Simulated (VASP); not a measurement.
# Zn (R-3m) in VASP: a series of runs

Zn is run at these levels: LDA; tasks: single point.

All numbers are computed with VASP 6.6.1; they aren't measurements. Logs are shortened: lines on timing, memory, paths and dates and some standing lists are left out, and cuts for length are marked.

## 1. The cell of the first run

Symmetry: R-3m, No. 166, trigonal system. The conventional cell has a = 3.764 Å, b = 3.764 Å, c = 3.427 Å, α = 90.00°, β = 90.00°, γ = 120.00°. Within 3.2 Å of Zn (site symmetry -3m) lie 12 Zn at 2.46 to 3.15 Å.

## 2. Single point, LDA (14.02 Å³/atom)

File INCAR:

```
  PREC = Accurate
  ENCUT = 520
  EDIFF = 1E-6
  ISMEAR = 0
  SIGMA = 0.15
  LREAL = F
  LASPH = T
  NELM = 60
  ALGO = Fast
  ISIF = 2
  LWAVE = F
  LCHARG = T
  GGA = CA
  LELF = T
  LVHAR = T
  NBANDS = 12
```

File KPOINTS:

```
Automatic mesh
0
Gamma
  22 22 22
```

File POSCAR:

```
Zn
1.0
   -1.1147203726      1.5467687781      1.5467687781
    1.5467687781     -1.1147203726      1.5467687781
    1.5467687781      1.5467687781     -1.1147203726
Zn
1
Direct
    0.0000000000      0.0000000000      0.0000000000
```

Potentials or basis: VASP PAW LDA potentials, release 64 (Zn).

Command:

```sh
> cat potpaw_LDA.64/Zn/POTCAR > POTCAR
> mpirun -np 1 vasp_std > vasp.out
```

OUTCAR:

```text
PREC = Accurate
   ENCUT = 520
   EDIFF = 1E-6
   ISMEAR = 0
   LREAL = F
   LASPH = T
   NELM = 60
   ISIF = 2
   GGA = CA

 ion  position               nearest neighbor table
   1  0.000  0.000  0.000-

  LATTYP: Found a trigonal (rhomboedric) cell.
 ALAT       =     2.4551148272
 COS(alpha) =    -0.1751837620

  Lattice vectors:

 A1 = (  -1.1147203726,   1.5467687781,   1.5467687781)
 A2 = (   1.5467687781,  -1.1147203726,   1.5467687781)
 A3 = (   1.5467687781,   1.5467687781,  -1.1147203726)

Analysis of symmetry for initial positions (statically):
=====================================================================
 Subroutine PRICEL returns:
 Original cell was already a primitive cell.

 Routine SETGRP: Setting up the symmetry group for a
 trigonal (rhombohedral) supercell.

 Subroutine GETGRP returns: Found 12 space group operations
 (whereof 12 operations were pure point group operations)
 out of a pool of 12 trial point group operations.

The static configuration has the point symmetry D_3d.

Analysis of symmetry for dynamics (positions and initial velocities):
=====================================================================
 Subroutine PRICEL returns:
 Original cell was already a primitive cell.

 Routine SETGRP: Setting up the symmetry group for a
 trigonal (rhombohedral) supercell.

 Subroutine GETGRP returns: Found 12 space group operations
 (whereof 12 operations were pure point group operations)
 out of a pool of 12 trial point group operations.

The dynamic configuration has the point symmetry D_3d.

 Subroutine INISYM returns: Found 12 space group operations
 (whereof 12 operations are pure point group operations),
 and found     1 'primitive' translations

----------------------------------------------------------------------------------------

                                     Primitive cell

  volume of cell :      14.0170

  direct lattice vectors                    reciprocal lattice vectors
    -1.114720373  1.546768778  1.546768778    -0.082035539  0.293693966  0.293693966
     1.546768778 -1.114720373  1.546768778     0.293693966 -0.082035539  0.293693966
     1.546768778  1.546768778 -1.114720373     0.293693966  0.293693966 -0.082035539

  length of vectors
     2.455114827  2.455114827  2.455114827     0.423369958  0.423369958  0.423369958

  position of ions in fractional coordinates (direct lattice)
[... 77 lines left out ...]
   EDIFF  = 0.1E-05   stopping-criterion for ELM
   LREAL  =      F    real-space projection
   EDIFFG = 0.1E-04   stopping-criterion for IOM
   NSW    =      0    number of steps for IOM
   IBRION =     -1    ionic relax: 0-MD 1-quasi-New 2-CG
   NFREE  =      0    steps in history (QN), initial steepest desc. (CG)
   ISIF   =      2    stress and relaxation
   ISYM   =      2    0-nonsym 1-usesym 2-fastsym
   POTIM  = 0.5000    time-step for ionic-motion
   TEBEG  =    0.0;   TEEND  =   0.0 temperature during run
   PSTRESS=    0.0 pullay stress
   NELECT =      12.0000    total number of electrons
   NUPDOWN=      -1.0000    fix difference up-down
   EMIN   =  10.00;   EMAX   =-10.00  energy-range for DOS
   EFERMI =   0.00;   METHOD = LEGACY
   ISMEAR =     0;   SIGMA  =   0.15  broadening in eV -4-tet -1-fermi 0-gaus
   EFERMI_NEDOS =   21; number of points for ismear=-14 and -15
   IALGO  =     68    algorithm
   IMIX   =      4    mixing-type and parameters
     AMIX     =   0.40;   BMIX     =  1.00
     AMIX_MAG =   1.60;   BMIX_MAG =  1.00
  volume/ion in A,a.u.               =      14.02        94.59
  Fermi-wavevector in a.u.,A,eV,Ry     =   1.554474  2.937531 32.876988  2.416390
  Thomas-Fermi vector in A             =   2.658555
   LORBIT       =      0    0 simple, 1 ext, 2 COOP (PROOUT), +10 PAW based schemes
   GGA     = CA    functional components
   LHFCALC =     F    Hartree Fock is set to
   AEXX    =    0.0000 exact exchange contribution
   IVDW    =     0    specifies the selected vdW correction
   LEPSILON=     F    determine dielectric tensor
   LRPA    =     F    only Hartree local field effects (RPA)
 non-spin polarized calculation
 RMM-DIIS sequential band-by-band and
 Gauss-broadening in eV      SIGMA  =   0.15
  energy-cutoff  :      520.00
  volume of cell :       14.02
 maximum number of plane-waves:       390
   NGX =  9   NGY =  9   NGZ =  9

 number of electron      12.0000010 magnetization

 Free energy of the ion-electron system (eV)
  ---------------------------------------------------
  ext. energy  EPLUGINS =         0.00000000
  ---------------------------------------------------
  free energy    TOTEN  =        -1.62894076 eV

  energy without entropy =       -1.62570568  energy(sigma->0) =       -1.62732322

 E-fermi :   3.2391     XC(G=0): -12.2817

 val. band max:        3.2341769634   @ k =  -0.3636  -0.4545   0.1364
 cond. band min:       3.2628150282   @ k =  -0.4545   0.4545   0.2273
 fundamental gap:      0.0286380649
 Fermi energy:         3.2391277831

 k-point     1 :       0.0000    0.0000    0.0000
  band No.  band energies     occupation
      1      -7.5893      2.00000
      2      -5.3431      2.00000
      3      -5.3431      2.00000
      4      -3.9623      2.00000
      5      -3.8389      2.00000
      6      -3.8389      2.00000
      7      18.4488      0.00000
      8      18.9918      0.00000
      9      18.9918      0.00000
     10      21.9857      0.00000
     11      21.9857      0.00000
     12      25.6321      0.00000
[... 331 lines left out ...]
 k-point    24 :      -0.4545    0.0455    0.0000
  band No.  band energies     occupation
      1      -5.4673      2.00000
      2      -5.2848      2.00000
      3      -4.1560      2.00000
      4      -4.0970      2.00000
      5      -3.8347      2.00000
      6      -1.2867      2.00000
      7       2.0431      2.00000
      8      19.5101      0.00000
      9      20.0823      0.00000
     10      23.3543      0.00000
     11      25.2590      0.00000
     12      28.7672      0.00000

 [... further k-points ...]
[... 5 lines left out ...]
  --------------------------------------------------------------------------------------
  -------------------------------------------------------------------------------------
  Total        0.7564518      0.7564518      0.7564518     -0.3620123     -0.3620123     -0.3620123
  in kB       86.4642920     86.4642920     86.4642920    -41.3788852    -41.3788852    -41.3788852
  external PRESSURE =      86.4642920 kB  Pullay stress =       0.0000000 kB

 VOLUME and BASIS-vectors are now :
 -----------------------------------------------------------------------------
  energy-cutoff  :      520.00
  volume of cell :       14.02
      direct lattice vectors                 reciprocal lattice vectors
    -1.114720373  1.546768778  1.546768778    -0.082035539  0.293693966  0.293693966
     1.546768778 -1.114720373  1.546768778     0.293693966 -0.082035539  0.293693966
     1.546768778  1.546768778 -1.114720373     0.293693966  0.293693966 -0.082035539

 POSITION                                       TOTAL-FORCE (eV/Angst)
 -----------------------------------------------------------------------------------
      0.00000      0.00000      0.00000         0.000000      0.000000      0.000000
 -----------------------------------------------------------------------------------
    total drift:                                0.000000     -0.000000      0.000000

  FREE ENERGIE OF THE ION-ELECTRON SYSTEM (eV)
  ---------------------------------------------------
  free  energy   TOTEN  =        -1.6289407585 eV

  energy  without entropy=       -1.6257056781  energy(sigma->0) =       -1.62732322
```

stdout:

```text
POSCAR found type information on POSCAR Zn
 POSCAR found :  1 types and       1 ions
 scaLAPACK will be used
 LDA part: xc-table for (Slater(with rela. corr.)+CA(PZ))
 , standard interpolation
 POSCAR, INCAR and KPOINTS ok, starting setup
 FFT: planning ... GRIDC
 FFT: planning ... GRID_SOFT
 FFT: planning ... GRID
 WAVECAR not read
 entering main loop
WARNING in EDDRMM: call to ZHEGV failed, returncode =   8  4     11
WARNING in EDDRMM: call to ZHEGV failed, returncode =   8  4     11
WARNING in EDDRMM: call to ZHEGV failed, returncode =   6  3     10
WARNING in EDDRMM: call to ZHEGV failed, returncode =   6  3     10
```

It took 52 s on 1 thread of AMD EPYC 9R45 (Zen 5), shared host; peak memory 0.22 GiB.

Results:

* Free energy: -1.6289 eV
* Pressure: 8.6 GPa
* Band gap on the k mesh: zero (bands 6 and 7 overlap by 7.14 eV)

Stress tensor (GPa, compression positive):
```
 8.65 -4.14 -4.14
-4.14  8.65 -4.14
-4.14 -4.14  8.65
```

Levels at points of the mesh, in eV from the Fermi level:
```tsv
k point	band 3	band 4	band 5	band 6	band 7	band 8	band 9	band 10
(0.00, 0.00, 0.00)	-8.58	-7.20	-7.08	-7.08	15.21	15.75	15.75	18.75
(0.50, 0.00, 0.00)	-7.35	-7.32	-7.06	-3.67	-2.34	16.51	16.82	19.70
(0.50, 0.50, 0.00)	-7.45	-7.29	-6.67	-0.75	2.58	4.64	9.45	20.59
(0.50, 0.50, 0.50)	-7.86	-6.67	-6.67	4.80	4.80	7.29	10.40	10.40
```

Caveat: the cell stands under pressure.

## 3. Single point, LDA (14.02 Å³/atom)

File INCAR:

```
PREC = Accurate
ENCUT = 520
EDIFF = 1E-6
ISMEAR = 0
SIGMA = 0.15
LREAL = F
LASPH = T
NELM = 100
ALGO = Fast
ISIF = 2
LWAVE = F
LCHARG = F
GGA = CA
NBANDS = 12
```

KPOINTS is that of step 2.

File POSCAR:

```
Zn
1.0
   -0.6952276590      1.6365773352      1.6365773352
    1.6365773352     -0.6952276590      1.6365773352
    1.6365773352      1.6365773352     -0.6952276590
Zn
1
Direct
    0.0000000000      0.0000000000      0.0000000000
```

Potentials or basis: VASP PAW LDA potentials, release 64 (Zn).

Command:

```sh
> cat potpaw_LDA.64/Zn/POTCAR > POTCAR
> mpirun -np 1 vasp_std > vasp.out
```

Wall time 53 s (1 thread of AMD EPYC 9R45 (Zen 5), shared host); peak memory 0.22 GiB.

Results (log left out):

```
Free energy            : -1.5187 eV
Pressure               : 13.7 GPa
Band gap on the k mesh : zero (bands 6 and 7 overlap by 7.43 eV)
```

Stress tensor (GPa, compression positive):
```
13.66  2.00  2.00
 2.00 13.66  2.00
 2.00  2.00 13.66
```

Levels at points of the mesh, in eV from the Fermi level:
| k point | band 2 | band 3 | band 4 | band 5 | band 6 | band 7 | band 8 | band 9 | band 10 | band 11 |
| --- | --- | --- | --- | --- | --- | --- | --- | --- | --- | --- |
| (0.00, 0.00, 0.00) | -8.88 | -8.88 | -7.10 | -7.10 | -7.07 | 14.50 | 14.50 | 14.67 | 17.81 | 17.81 |
| (0.50, 0.00, 0.00) | -8.70 | -7.62 | -7.56 | -7.05 | -3.87 | -2.65 | 19.38 | 19.41 | 22.27 | 22.96 |
| (0.50, 0.50, 0.00) | -8.46 | -7.52 | -7.48 | -6.68 | 0.57 | 2.16 | 3.95 | 7.20 | 23.53 | 27.13 |
| (0.50, 0.50, 0.50) | -8.46 | -8.46 | -6.65 | -6.65 | 4.69 | 7.47 | 7.47 | 10.02 | 12.12 | 13.02 |

Caveat: the cell stands under pressure.

[end of part 1 of 2]

The gap in the log of VASP goes by the Fermi energy; the results here count the filled bands.